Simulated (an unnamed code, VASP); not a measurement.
# WS2 in VASP and in the unnamed code

```
CELL_PARAMETERS angstrom
3.15946 0.00000 0.00000
-1.57973 2.73617 0.00000
0.00000 0.00000 32.29880
ATOMIC_POSITIONS crystal
S 0.33333 0.66667 0.45121
S 0.33333 0.66667 0.54879
W 0.66667 0.33333 0.50000
```

Alike in both runs: functional PBE; dispersion D3(BJ); k mesh 12 × 12 × 1; occupations gaussian, width 0.02 eV; no spin polarisation.

The unnamed code relaxed the structure, and its values are those at the end. VASP's run is a single point on that final structure, the one shown.

|  | VASP | unnamed code |
| --- | --- | --- |
| version | VASP 6.6.1 | unnamed code |
| potentials or method | VASP PAW PBE potentials, release 64 (S, W_sv) | scalar-relativistic, plane waves, PAW |
| plane-wave cutoff (eV) | 520 | 420 |
| valence electrons in the cell | 26 | 26 |

|  | VASP | unnamed code | unnamed code less VASP |
| --- | --- | --- | --- |
| gap on the k mesh at the Fermi level (eV) | 1.92 | 1.92 | -0.004 |
| least direct gap on the mesh (eV) | 1.92 | 1.92 | -0.004 |

Spin-orbit coupling is off throughout.

Time and hardware:

|  | VASP | unnamed code |
| --- | --- | --- |
| wall time | not given | 38 s |
| run on | 1 core | 1 thread |
| processor | Intel Xeon Platinum 8259CL (Skylake/Cascade Lake) | AMD EPYC 7R43 (Zen 3) |
| launch command | `mpirun -np 1 vasp_std > vasp.out` | `dft run input.yaml --threads 1 --pin off --max-ram 2560MiB --backend cpu --events-out ev --progress --plain --runs-dir out` |

Each run was timed once on a host shared with other jobs, which can slow it. The unnamed code's time covers its whole relaxation, of 4 steps. The unnamed code was a development build. These times show the scale of the cost.
